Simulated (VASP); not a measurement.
# KZn4Au3 (P1) in VASP: single point with PBE

Aim: the single point of KZn4Au3 with PBE.

All numbers are computed with VASP 6.6.1; they aren't measurements. Logs are shortened: lines on timing, memory, paths and dates and some standing lists are left out, and cuts for length are marked.

## Step 1: The cell of the first run

The typed cell holds 8 atoms: a = 4.185 Å, b = 4.132 Å, c = 11.849 Å, α = 102.12°, β = 90.50°, γ = 120.84°.

## Step 2: Single point, PBE

POSCAR reads:

```
KZn4Au3
1.0
    4.1845210000     -0.0155470000     -0.0217680000
   -2.1057240000      3.5543380000     -0.0805250000
   -0.0523390000     -2.6616760000     11.5461410000
K Zn Au
1 4 3
Direct
    0.4852100000      0.0121670000      0.4903820000
    0.3292610000      0.6241080000      0.9083740000
    0.7173720000      0.4285990000      0.0977600000
    0.0857370000      0.1292360000      0.2546660000
    0.8913020000      0.8236660000      0.7352830000
    0.2946400000      0.4457430000      0.6920690000
    0.7204170000      0.4798660000      0.2853020000
    0.9911020000      0.0184890000      0.9995070000
```

INCAR.step1 reads:

```
SYSTEM = KZn4Au3
PREC = Accurate
ENCUT = 520
EDIFF = 1E-7
ISMEAR = -1
SIGMA = 0.1
LREAL = .False.
LASPH = .True.
NELM = 100
ALGO = Normal
ISIF = 2
LWAVE = .False.
LCHARG = .True.
LMAXMIX = 4
GGA = PE
NBANDS = 55
```

KPOINTS.step1 reads:

```
Automatic mesh
0
Gamma
  5 5 2
  0.5 0.5 0
```

INCAR.step2 reads:

```
SYSTEM = KZn4Au3
PREC = Accurate
ENCUT = 520
EDIFF = 1E-7
ISMEAR = -5
SIGMA = 0.1
LREAL = .False.
LASPH = .True.
NELM = 100
ALGO = Normal
ISIF = 2
LWAVE = .False.
LCHARG = .False.
LMAXMIX = 4
GGA = PE
LORBIT = 11
NEDOS = 1001
ICHARG = 11
```

KPOINTS.step2 reads:

```
regular mesh
0
Gamma
  8 8 3
  0 0 0
```

Potentials or basis: VASP PAW PBE potentials, release 64 (K_sv, Zn, Au).

On the command line:

```
cat potpaw_PBE.64/K_sv/POTCAR potpaw_PBE.64/Zn/POTCAR potpaw_PBE.64/Au/POTCAR > POTCAR
cp INCAR.step1 INCAR
cp KPOINTS.step1 KPOINTS
mpirun -np 1 vasp_std > vasp.out
cp INCAR.step2 INCAR
cp KPOINTS.step2 KPOINTS
mpirun -np 1 vasp_std > vasp.out
```

OUTCAR:

```text
SYSTEM = KZn4Au3
   PREC = Accurate
   ENCUT = 520
   EDIFF = 1E-7
   ISMEAR = -5
   LREAL = .False.
   LASPH = .True.
   NELM = 100
   ISIF = 2
   GGA = PE
   LORBIT = 11
   ICHARG = 11

 ion  position               nearest neighbor table
   1  0.485  0.012  0.490-   6 3.04   7 3.27   7 3.37   7 3.42   6 3.50   6 3.51
   2  0.329  0.624  0.908-   8 2.46   6 2.49   8 2.64   8 2.73   5 3.04
   3  0.717  0.429  0.098-   7 2.19   8 2.59   8 2.64   8 2.70   4 2.71
   4  0.086  0.129  0.255-   7 2.26   7 2.43   7 2.57   3 2.71   8 2.95
   5  0.891  0.824  0.735-   6 2.14   6 2.42   6 2.82   8 3.03   2 3.04
   6  0.295  0.446  0.692-   5 2.14   5 2.42   2 2.49   5 2.82   1 3.04   1 3.50   1 3.51
   7  0.720  0.480  0.285-   3 2.19   4 2.26   4 2.43   4 2.57   1 3.27   1 3.37   1 3.42
   8  0.991  0.018  1.000-   2 2.46   3 2.59   3 2.64   2 2.64   3 2.70   2 2.73   4 2.95   5 3.03

  LATTYP: Found a triclinic cell.
 ALAT       =     4.1846064994
 B/A-ratio  =     0.9874416509
 C/A-ratio  =     2.7851926886
 COS(alpha) =     0.0430059010
 COS(beta)  =     0.1684803715
 COS(gamma) =     0.5126910443

  Lattice vectors:

 A1 = (  -4.1845210000,   0.0155470000,   0.0217680000)
 A2 = (  -2.1057240000,   3.5543380000,  -0.0805250000)
 A3 = (  -2.0264580000,  -0.8771150000, -11.4438480000)

Analysis of symmetry for initial positions (statically):
=====================================================================
 Subroutine PRICEL returns:
 Original cell was already a primitive cell.

 Routine SETGRP: Setting up the symmetry group for a
 triclinic supercell.

 Subroutine GETGRP returns: Found  1 space group operations
 (whereof  1 operations were pure point group operations)
 out of a pool of  2 trial point group operations.

The static configuration has the point symmetry C_1 .

Analysis of symmetry for dynamics (positions and initial velocities):
=====================================================================
 Subroutine PRICEL returns:
 Original cell was already a primitive cell.

 Routine SETGRP: Setting up the symmetry group for a
 triclinic supercell.

 Subroutine GETGRP returns: Found  1 space group operations
 (whereof  1 operations were pure point group operations)
 out of a pool of  2 trial point group operations.

The dynamic configuration has the point symmetry C_1 .

[... 127 lines left out ...]
   ISMEAR =    -5;   SIGMA  =   0.10  broadening in eV -4-tet -1-fermi 0-gaus
   EFERMI_NEDOS =   21; number of points for ismear=-14 and -15
   IALGO  =     38    algorithm
   IMIX   =      4    mixing-type and parameters
     AMIX     =   0.40;   BMIX     =  1.00
     AMIX_MAG =   1.60;   BMIX_MAG =  1.00
  volume/ion in A,a.u.               =      21.29       143.68
  Fermi-wavevector in a.u.,A,eV,Ry     =   1.323512  2.501074 23.833093  1.751683
  Thomas-Fermi vector in A             =   2.453114
   LORBIT       =     11    0 simple, 1 ext, 2 COOP (PROOUT), +10 PAW based schemes
   GGA     = PE    functional components
   LHFCALC =     F    Hartree Fock is set to
   AEXX    =    0.0000 exact exchange contribution
   IVDW    =     0    specifies the selected vdW correction
   LEPSILON=     F    determine dielectric tensor
   LRPA    =     F    only Hartree local field effects (RPA)
 non-spin polarized calculation
 Fermi weights with tetrahedron method with Bloechl corrections
  energy-cutoff  :      520.00
  volume of cell :      170.33
 maximum number of plane-waves:      4608

 number of electron      90.0000009 magnetization

 Free energy of the ion-electron system (eV)
  ---------------------------------------------------
  ext. energy  EPLUGINS =         0.00000000
  ---------------------------------------------------
  free energy    TOTEN  =       -13.75666730 eV

  energy without entropy =      -13.75666730  energy(sigma->0) =      -13.75666730

 E-fermi :   3.6795     XC(G=0): -10.1310

 val. band max:        3.8263397235   @ k =  -0.1250  -0.1250   0.3333
 cond. band min:       3.5559518479   @ k =   0.3750   0.2500   0.0000
 fundamental gap:     -0.2703878756
 Fermi energy:         3.6795132072

 k-point     1 :       0.0000    0.0000    0.0000
  band No.  band energies     occupation
      1     -26.9673      2.00000
      2     -10.5451      2.00000
      3     -10.4445      2.00000
      4     -10.4342      2.00000
      5      -5.2600      2.00000
      6      -4.6690      2.00000
[... 1357 lines left out ...]
     53       8.6384      0.00000
     54       8.9617      0.00000

 [... further k-points ...]

------------------------ aborting loop because EDIFF is reached ----------------------------------------

  FORCE on cell =-STRESS in cart. coord.  units (eV):
  Direction    XX          YY          ZZ          XY          YZ          ZX
  --------------------------------------------------------------------------------------
  -------------------------------------------------------------------------------------
  Total       15.1841997     13.9282103     13.3273954      9.6748629      0.3678163      2.1215042
  in kB      142.8297704    131.0153397    125.3637902     91.0063409      3.4598539     19.9558725
  external PRESSURE =     133.0696334 kB  Pullay stress =       0.0000000 kB

 VOLUME and BASIS-vectors are now :
 -----------------------------------------------------------------------------
  energy-cutoff  :      520.00
  volume of cell :      170.33
      direct lattice vectors                 reciprocal lattice vectors
     4.184521000 -0.015547000 -0.021768000     0.239683270  0.142767656  0.033998028
    -2.105724000  3.554338000 -0.080525000     0.001394066  0.283653807  0.065395658
    -0.052339000 -2.661676000 11.546141000     0.000461599  0.002247417  0.087129202

 POSITION                                       TOTAL-FORCE (eV/Angst)
 -----------------------------------------------------------------------------------
      1.97908     -1.26954      5.65048         0.323175     -0.291876     -0.061279
      0.01606     -0.20463     10.43079        -0.829755     -0.253649      0.473815
      2.09423      1.25203      1.07862         0.062930      0.510104     -4.513400
      0.07330     -0.21982      2.92814        -2.234636     -0.354043     -0.773963
      1.95677      0.95665      8.40395         4.281720      1.969259      1.637114
      0.25809     -0.26232      7.94842        -4.470046     -1.772920     -1.440496
      1.98920      0.93502      3.23981         1.926225      0.002237      4.630256
      4.05604     -2.61006     11.51739         0.940388      0.190889      0.047953
 -----------------------------------------------------------------------------------
    total drift:                               -0.000746     -0.000867      0.008087

  FREE ENERGIE OF THE ION-ELECTRON SYSTEM (eV)
  ---------------------------------------------------
  free  energy   TOTEN  =       -13.7566672979 eV

  energy  without entropy=      -13.7566672979  energy(sigma->0) =      -13.75666730

 total charge

# of ion       s       p       d       tot
------------------------------------------
    1        1.977   5.575   0.038   7.590
    2        0.634   0.360   9.765  10.759
    3        0.665   0.435   9.790  10.890
    4        0.678   0.439   9.778  10.895
    5        0.696   0.437   9.793  10.926
    6        0.816   0.325   8.776   9.917
    7        0.830   0.371   8.772   9.973
    8        0.725   0.346   8.679   9.749
--------------------------------------------------
tot          7.020   8.288  65.391  80.699
```

It took 14 min on 1 thread of Intel Xeon Platinum 8488C (Sapphire Rapids), shared host; peak memory 0.81 GiB.

Results:

```
Valence electrons inside the program's atomic spheres : K 7.59; Zn 10.76, 10.89, 10.93 (each value once); Au 9.92, 9.97, 9.75
```

Caveat: spin-orbit coupling is left out, which moves the levels of the heavy elements.
